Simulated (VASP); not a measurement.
# GaN (Cm) in VASP: a series of runs, part 2 of 2

VASP 6.6.1. The steps go on from the part before.

## (3) Single point, PBE (atom 3 (N) moved -0.240 Å towards its neighbour atom 2 (Ga) at 1.967 Å)

The input, INCAR:

```
SYSTEM = GaN
PREC = Accurate
ENCUT = 520
EDIFF = 1E-7
ISMEAR = 0
SIGMA = 0.05
LREAL = .False.
LASPH = .True.
NELM = 60
ALGO = Normal
ISIF = 2
LWAVE = .False.
LCHARG = .False.
GGA = PE
NBANDS = 26
```

The input, KPOINTS:

```
regular mesh
0
Gamma
  12 12 6
  0 0 0
```

The input, POSCAR:

```
GaN
1.0
    3.2184289164      0.0000000000      0.0000000000
   -1.6092144582      2.7872412019      0.0000000000
    0.0000000000      0.0000000000      5.2430304702
Ga N
2 2
Direct
    0.3333333333      0.6666666667      0.9991316875
    0.6666666667      0.3333333333      0.4991316875
    0.4146613738      0.7073306869      0.3608311594
    0.6666666667      0.3333333333      0.8758683125
```

Potentials or basis: VASP PAW PBE potentials, release 64 (Ga_d, N).

The run is started by

```sh
$ cat potpaw_PBE.64/Ga_d/POTCAR potpaw_PBE.64/N/POTCAR > POTCAR
$ mpirun -np 1 vasp_std > vasp.out
```

OUTCAR:

```text
SYSTEM = GaN
   PREC = Accurate
   ENCUT = 520
   EDIFF = 1E-7
   ISMEAR = 0
   LREAL = .False.
   LASPH = .True.
   NELM = 60
   ISIF = 2
   GGA = PE

 ion  position               nearest neighbor table
   1  0.333  0.667  0.999-   3 1.91   4 1.97   4 1.97   4 1.97
   2  0.667  0.333  0.499-   3 1.90   3 1.90   4 1.98   3 2.21
   3  0.415  0.707  0.361-   2 1.90   2 1.90   1 1.91   2 2.21
   4  0.667  0.333  0.876-   1 1.97   1 1.97   1 1.97   2 1.98

  LATTYP: Found a hexagonal cell.
 ALAT       =     3.2184289164
 C/A-ratio  =     1.6290651763

  Lattice vectors:

 A1 = (   3.2184289164,   0.0000000000,   0.0000000000)
 A2 = (  -1.6092144582,   2.7872412019,   0.0000000000)
 A3 = (   0.0000000000,   0.0000000000,   5.2430304702)

Analysis of symmetry for initial positions (statically):
=====================================================================
 Subroutine PRICEL returns:
 Original cell was already a primitive cell.

 Routine SETGRP: Setting up the symmetry group for a
 hexagonal supercell.

 Subroutine GETGRP returns: Found  2 space group operations
 (whereof  2 operations were pure point group operations)
 out of a pool of 24 trial point group operations.

The static configuration has the point symmetry C_1h.

Analysis of symmetry for dynamics (positions and initial velocities):
=====================================================================
 Subroutine PRICEL returns:
 Original cell was already a primitive cell.

 Routine SETGRP: Setting up the symmetry group for a
 hexagonal supercell.

 Subroutine GETGRP returns: Found  2 space group operations
 (whereof  2 operations were pure point group operations)
 out of a pool of 24 trial point group operations.

The dynamic configuration has the point symmetry C_1h.

 Subroutine INISYM returns: Found  2 space group operations
 (whereof  2 operations are pure point group operations),
[... 110 lines left out ...]
   PSTRESS=    0.0 pullay stress
   NELECT =      36.0000    total number of electrons
   NUPDOWN=      -1.0000    fix difference up-down
   EMIN   =  10.00;   EMAX   =-10.00  energy-range for DOS
   EFERMI =   0.00;   METHOD = LEGACY
   ISMEAR =     0;   SIGMA  =   0.05  broadening in eV -4-tet -1-fermi 0-gaus
   EFERMI_NEDOS =   21; number of points for ismear=-14 and -15
   IALGO  =     38    algorithm
   IMIX   =      4    mixing-type and parameters
     AMIX     =   0.40;   BMIX     =  1.00
     AMIX_MAG =   1.60;   BMIX_MAG =  1.00
  volume/ion in A,a.u.               =      11.76        79.35
  Fermi-wavevector in a.u.,A,eV,Ry     =   1.497529  2.829920 30.512351  2.242595
  Thomas-Fermi vector in A             =   2.609406
   LORBIT       =      0    0 simple, 1 ext, 2 COOP (PROOUT), +10 PAW based schemes
   GGA     = PE    functional components
   LHFCALC =     F    Hartree Fock is set to
   AEXX    =    0.0000 exact exchange contribution
   IVDW    =     0    specifies the selected vdW correction
   LEPSILON=     F    determine dielectric tensor
   LRPA    =     F    only Hartree local field effects (RPA)
 non-spin polarized calculation
 Gauss-broadening in eV      SIGMA  =   0.05
  energy-cutoff  :      520.00
  volume of cell :       47.03
 maximum number of plane-waves:      1290
   NGX = 11   NGY = 11   NGZ = 19

 number of electron      35.9999957 magnetization

 Free energy of the ion-electron system (eV)
  ---------------------------------------------------
  ext. energy  EPLUGINS =         0.00000000
  ---------------------------------------------------
  free energy    TOTEN  =       -24.07487039 eV

  energy without entropy =      -24.07487039  energy(sigma->0) =      -24.07487039

 E-fermi :   5.4121     XC(G=0): -11.5184

 val. band max:        5.1968806495   @ k =   0.0000   0.0000   0.0000
 cond. band min:       6.6863818093   @ k =   0.0000   0.0000   0.0000
 fundamental gap:      1.4895011598
 Fermi energy:         5.4121123324

 k-point     1 :       0.0000    0.0000    0.0000
  band No.  band energies     occupation
      1     -10.7919      2.00000
      2      -9.9380      2.00000
      3      -8.4828      2.00000
      4      -8.4624      2.00000
      5      -8.4000      2.00000
      6      -8.3470      2.00000
[... 685 lines left out ...]
     25      16.3508      0.00000
     26      18.2700      0.00000

 [... further k-points ...]
[... 5 lines left out ...]
  --------------------------------------------------------------------------------------
  -------------------------------------------------------------------------------------
  Total       -0.2574413      0.9698725      0.9621775     -1.0628849      0.2946520      0.5103563
  in kB       -8.7697649     33.0388083     32.7766780    -36.2072865     10.0373506     17.3853405
  external PRESSURE =      19.0152405 kB  Pullay stress =       0.0000000 kB

 VOLUME and BASIS-vectors are now :
 -----------------------------------------------------------------------------
  energy-cutoff  :      520.00
  volume of cell :       47.03
      direct lattice vectors                 reciprocal lattice vectors
     3.218428916  0.000000000  0.000000000     0.310710606  0.179388852  0.000000000
    -1.609214458  2.787241202  0.000000000     0.000000000  0.358777704  0.000000000
     0.000000000  0.000000000  5.243030470     0.000000000  0.000000000  0.190729389

 POSITION                                       TOTAL-FORCE (eV/Angst)
 -----------------------------------------------------------------------------------
     -0.00000      1.85816      5.23848         0.133361      0.076996     -0.475165
      1.60921      0.92908      2.61696         1.079541      0.623273      0.040416
      0.19631      1.97150      1.89185        -1.311718     -0.757321      0.873362
      1.60921      0.92908      4.59220         0.098816      0.057051     -0.438613
 -----------------------------------------------------------------------------------
    total drift:                                0.000239      0.000136     -0.001152

  FREE ENERGIE OF THE ION-ELECTRON SYSTEM (eV)
  ---------------------------------------------------
  free  energy   TOTEN  =       -24.0748703941 eV

  energy  without entropy=      -24.0748703941  energy(sigma->0) =      -24.07487039
```

OSZICAR:

```text
N       E                     dE             d eps       ncg     rms          rms(c)
DAV:   1     0.282292721100E+03    0.28229E+03   -0.17713E+04 13700   0.257E+03
DAV:   2     0.876794500529E+01   -0.27352E+03   -0.25759E+03 13706   0.493E+02
DAV:   3    -0.268578299669E+02   -0.35626E+02   -0.35113E+02 14870   0.144E+02
DAV:   4    -0.280764458191E+02   -0.12186E+01   -0.12131E+01 14750   0.286E+01
DAV:   5    -0.281030975687E+02   -0.26652E-01   -0.26621E-01 15438   0.411E+00    0.109E+01
DAV:   6    -0.240009584750E+02    0.41021E+01   -0.10574E+01 20812   0.504E+01    0.311E+00
DAV:   7    -0.240948568021E+02   -0.93898E-01   -0.13900E+00 13466   0.955E+00    0.270E+00
DAV:   8    -0.240897270348E+02    0.51298E-02   -0.17265E-01 20784   0.625E+00    0.842E-01
DAV:   9    -0.240743454771E+02    0.15382E-01   -0.51299E-02 20912   0.421E+00    0.371E-01
DAV:  10    -0.240748297412E+02   -0.48426E-03   -0.46145E-03 13246   0.605E-01    0.850E-02
DAV:  11    -0.240748580016E+02   -0.28260E-04   -0.43269E-04 18604   0.290E-01    0.163E-02
DAV:  12    -0.240748696294E+02   -0.11628E-04   -0.86261E-05 13242   0.927E-02    0.215E-02
DAV:  13    -0.240748707627E+02   -0.11332E-05   -0.55123E-06 15378   0.202E-02    0.935E-03
DAV:  14    -0.240748703771E+02    0.38551E-06   -0.25673E-06 16162   0.183E-02    0.882E-04
DAV:  15    -0.240748703941E+02   -0.16941E-07   -0.35480E-07 12954   0.717E-03
   1 F= -.24074870E+02 E0= -.24074870E+02  d E =-.292726E-12
```

stdout:

```text
POSCAR found type information on POSCAR GaN
 POSCAR found :  2 types and       4 ions
 scaLAPACK will be used
 LDA part: xc-table for (Slater+PW92), standard interpolation
 POSCAR, INCAR and KPOINTS ok, starting setup
 FFT: planning ... GRIDC
 FFT: planning ... GRID_SOFT
 FFT: planning ... GRID
 WAVECAR not read
 entering main loop
```

Run time: 3.3 min. Hardware: 1 thread of Intel Xeon 6975P-C, shared host; peak memory 0.35 GiB.

What came out:

* Free energy: -24.0749 eV
* Pressure: 1.9 GPa
* Largest force: 1.748 eV/Å
* Band gap on the k mesh: 1.49 eV, direct

Forces on the atoms (eV/Å):
```
Ga   0.133  0.077 -0.475
Ga   1.080  0.623  0.040
N   -1.312 -0.757  0.873
N    0.099  0.057 -0.439
```

Stress tensor (GPa, compression positive):
```
-0.88 -3.62  1.74
-3.62  3.30  1.00
 1.74  1.00  3.28
```

Caveat: the cell differs from its parent crystal (atom 3 (N) moved -0.240 Å towards its neighbour atom 2 (Ga) at 1.967 Å); forces of over 1 eV/Å act on the atoms, so gaps and moduli don't describe the material at rest.
